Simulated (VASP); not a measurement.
CoO: relaxation of cell and atoms with r2SCAN

CoO:

```
CELL_PARAMETERS angstrom
0.00000 2.27124 2.27124
2.27124 0.00000 2.27124
2.27124 2.27124 0.00000
ATOMIC_POSITIONS crystal
Co 0.00000 0.00000 0.00000
O 0.25000 0.25000 0.25000
```

```json
{"Program": "VASP 6.6.1", "Task": "relaxation of cell and atoms", "Functional": "r2SCAN", "Potentials or basis": "VASP PAW PBE potentials, release 64 (Co, O)", "Cutoff": "600 eV", "k mesh": "14 × 14 × 14", "Occupations": "gaussian, width 0.02 eV", "Spin": "no spin polarisation", "Dipole correction": "no", "Further INCAR settings": "ALGO = Normal; EDIFF = 1e-06; IBRION = 2; EDIFFG = -0.01; NSW = 80; ISIF = 3"}
```

| Quantity | Value |
| --- | --- |
| Relaxed volume | 10.09 Å³/atom |
| Relaxed cell | a = 3.056 Å, b = 3.056 Å, c = 3.056 Å, α = 60.00°, β = 60.00°, γ = 60.00° |
| Space group after relaxing (to 0.1 Å) | F-43m (No. 216) |
| Energy gained by relaxing | 132.3 meV/atom |
| Ionic steps | 6 |
| Pressure after relaxing | 0.0 GPa |
| Band gap on the k mesh | zero (an odd number of electrons rules out a gap without spin polarisation) |

Step by step:
```csv
step,energy change (eV),largest force (eV/Å),pressure (GPa),volume (Å³)
1,0.0000,0.0000,-22.51,23.43
2,-0.1216,0.0000,26.57,18.28
3,-0.2645,0.0000,-0.25,20.21
4,-0.2645,0.0000,0.37,20.15
5,-0.2645,0.0000,-0.40,20.21
6,-0.2646,0.0000,-0.01,20.17
```

Final structure:
```
CELL_PARAMETERS angstrom
0.00000 2.16069 2.16069
2.16069 0.00000 2.16069
2.16069 2.16069 0.00000
ATOMIC_POSITIONS crystal
Co 0.00000 0.00000 0.00000
O 0.25000 0.25000 0.25000
```

Levels at points of the mesh, in eV from the Fermi level:
| k point | band 3 | band 4 | band 5 | band 6 | band 7 | band 8 | band 9 | band 10 | band 11 |
| --- | --- | --- | --- | --- | --- | --- | --- | --- | --- |
| (0.00, 0.00, 0.00) | -7.17 | -7.17 | -1.82 | -1.82 | 0.57 | 1.51 | 1.51 | 1.51 | 15.84 |
| (0.50, 0.00, 0.00) | -6.85 | -6.85 | -1.58 | -1.58 | -1.31 | 0.47 | 0.47 | 6.65 | 8.03 |
| (0.50, 0.50, 0.00) | -6.42 | -6.42 | -2.39 | -1.37 | -1.11 | -0.54 | -0.54 | 6.25 | 11.27 |

Run time: 16 min on 1 thread of Intel Xeon 8259CL (shared host), peak memory 0.2 GiB.

Caveat: the PAW data sets were made with another functional, which shifts forces and pressure a little; an odd number of electrons without spin polarisation forces a metal; a magnetic or distorted state may lie lower; the run has no spin polarisation; semilocal functionals often make such compounds metallic where correlation or magnetic order opens a gap, which also shifts bond lengths. Spin polarisation is off, so any magnetic state and its effect on volume and gap are missing.
